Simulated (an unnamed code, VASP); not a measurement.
# One calculation of Mn, two programs

File POSCAR:

```
Mn
1.0
    0.0000000000      2.7672963881      2.7672963881
    2.7672963881      0.0000000000      2.7672963881
    2.7672963881      2.7672963881      0.0000000000
Mn
2
Direct
    0.1250000000      0.1250000000      0.1250000000
    0.8750000000      0.8750000000      0.8750000000
```

File INCAR.step1:

```
PREC     = Accurate       # precision mode
ENCUT    = 520            # plane-wave cutoff, eV
ISMEAR   = -1             # smearing method
SIGMA    = 0.05           # smearing width, eV
LREAL    = False          # projectors in reciprocal space
LASPH    = True           # aspherical terms in the spheres
NELM     = 150            # most SCF steps
ISPIN    = 2              # spin polarisation
MAGMOM   = 3.545 -3.545   # initial moments
LMAXMIX  = 4              # l up to which the mixer works
NBANDS   = 24             # bands
GGA      = PE             # functional
ALGO     = Normal         # electronic algorithm
EDIFF    = 1E-4           # SCF threshold, eV
LWAVE    = True           # write WAVECAR
LCHARG   = False          # write CHGCAR
```

The input INCAR.step2:

```
PREC     = Accurate       # precision mode
ENCUT    = 520            # plane-wave cutoff, eV
EDIFF    = 1E-7           # SCF threshold, eV
ISMEAR   = -1             # smearing method
SIGMA    = 0.05           # smearing width, eV
LREAL    = False          # projectors in reciprocal space
LASPH    = True           # aspherical terms in the spheres
NELM     = 150            # most SCF steps
ALGO     = Normal         # electronic algorithm
ISIF     = 2              # what is computed and relaxed
LWAVE    = False          # write WAVECAR
LCHARG   = True           # write CHGCAR
ISPIN    = 2              # spin polarisation
MAGMOM   = 3.545 -3.545   # initial moments
LORBIT   = 11             # projections on sites
LMAXMIX  = 4              # l up to which the mixer works
METAGGA  = R2SCAN         # meta-GGA
LMIXTAU  = True         
LELF     = True           # ELF
LVHAR    = True         
NBANDS   = 24             # bands
ISTART   = 1
```

The input KPOINTS:

```
regular mesh
0
Gamma
  16 16 16
```

Input for the unnamed code:

```yaml
crystal:
  lattice:
    - [0.0, 2.7672963881, 2.7672963881]
    - [2.7672963881, 0.0, 2.7672963881]
    - [2.7672963881, 2.7672963881, 0.0]
  atoms:
    - { symbol: Mn, position: [0.125, 0.125, 0.125], spin: 3.545 }
    - { symbol: Mn, position: [0.875, 0.875, 0.875], spin: -3.545 }
hamiltonian:
  xc: r2scan
  pseudopotentials:
    kind: paw
    paw:
      Mn: "pseudopotentials/Mn.paw"
basis:
  ecutwfc: 500
  fft_grid_basis: typed
kpoints:
  mp_grid: { grid: [16, 16, 16], shift: [0, 0, 0] }
magnetization:
  spin_polarized: true
scf:
  occupations: { method: fermi_dirac, width: 0.05 }
```

Alike in both runs: task single point; functional r2SCAN; k mesh 16 × 16 × 16; occupations fermi-dirac, width 0.05 eV; collinear spin.

```csv
,VASP,unnamed code
version,VASP 6.6.1,unnamed code
potentials or method,"VASP PAW PBE potentials, release 64 (Mn_pv)","plane waves (500 eV) with PAW, scalar-relativistic"
plane-wave cutoff (eV),520,500
valence electrons in the cell,26,30
```

|  | VASP | unnamed code | unnamed code less VASP |
| --- | --- | --- | --- |
| net moment per atom (μB) | 0.00 | 0.00 | 0.000 |
| size of the moment on the site where the two differ most (μB) | 3.71 | 3.54 | -0.166 |

VASP's potentials were made for PBE, not for r2SCAN. Site moments also hang on the region over which each program counts them. The functional is the same, so the differences come from potentials, cutoffs and numerics. VASP's potentials hold 26 valence electrons a cell and the unnamed code's 30, so a difference there can come from the potentials and not from the codes. The unnamed code's warnings: stability check not made.

Run times:

|  | unnamed code | VASP |
| --- | --- | --- |
| wall time | 101 s | not given |
| run on | 1 thread | 1 core |
| processor | Intel Xeon Platinum 8259CL (Skylake/Cascade Lake) | Intel Xeon 8259CL |
| launch command | `dft run input.yaml --threads 1 --pin off --max-ram 3584MiB --backend cpu --events-out ev --progress --plain --runs-dir out` | `mpirun -np 1 vasp_std > vasp.out` |

Each time is that of a single run on a shared host, so it is rough. A time includes anything else that the run computed. The unnamed code was a development build. These times show the scale of the cost.
